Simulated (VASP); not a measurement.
The system is CoBr.

```xyz
2
Lattice="3.4980 0.0000 0.0000 -1.7490 3.0293 0.0000 0.0000 0.0000 4.5020" Properties=species:S:1:pos:R:3 pbc="T T T"
Co    0.0000    0.0000    0.0000
Br    0.0000    0.0000    2.2510
```

```yaml
Program: VASP 6.6.1
Task: relaxation of cell and atoms
Functional: PBE
Potentials_or_basis: VASP PAW PBE potentials, release 64 (Co, Br)
Cutoff: 600 eV
k_mesh: 12 × 12 × 10
Occupations: gaussian, width 0.1 eV
Spin: no spin polarisation
```

At the start: pressure -2.9 GPa; volume 23.85 Å³/atom.

**Question.** Where does the relaxation end?

**Answer.** Over 12 steps the energy falls by 21.4 meV/atom and the volume is 21.09 Å³/atom (-11.6 %); space group P6/mmm (No. 191, to 0.1 Å) before and after.

The path:
| step | energy change (eV) | largest force (eV/Å) | pressure (GPa) | volume (Å³) |
| --- | --- | --- | --- | --- |
| 1 | 0.0000 | 0.0000 | -2.94 | 47.71 |
| 2 | -0.0002 | 0.0000 | 2.12 | 44.73 |
| 3 | -0.0204 | 0.0000 | -0.68 | 46.16 |
| 4 | -0.0283 | 0.0000 | -0.59 | 45.27 |
| 5 | -0.0421 | 0.0000 | -0.01 | 42.67 |
| 6 | -0.0426 | 0.0000 | 0.18 | 42.01 |
| 7 | -0.0426 | 0.0000 | 0.22 | 42.09 |
| 8 | -0.0425 | 0.0000 | 0.10 | 42.38 |
| 9 | -0.0426 | 0.0000 | 0.05 | 42.18 |
| 10 | -0.0425 | 0.0000 | -0.27 | 42.37 |
| 11 | -0.0427 | 0.0000 | -0.05 | 42.24 |
| 12 | -0.0427 | 0.0000 | -0.02 | 42.18 |

Final structure:
```yaml
crystal:
  lattice:
    - [3.31242, 0.00000, 0.00000]
    - [-1.65621, 2.86864, 0.00000]
    - [0.00000, 0.00000, 4.43896]
  atoms:
    - { symbol: Co, position: [0.00000, 0.00000, 0.00000] }
    - { symbol: Br, position: [0.00000, 0.00000, 0.50000] }
```

Caveat: the run has no spin polarisation.

The PBE cell relaxation behind this (2 atoms in its input) took 11 min of wall time on one MPI rank of virtual AMD Turin. The command was `mpirun -np 1 vasp_std > vasp.out`. The host was shared, so the time is rough.
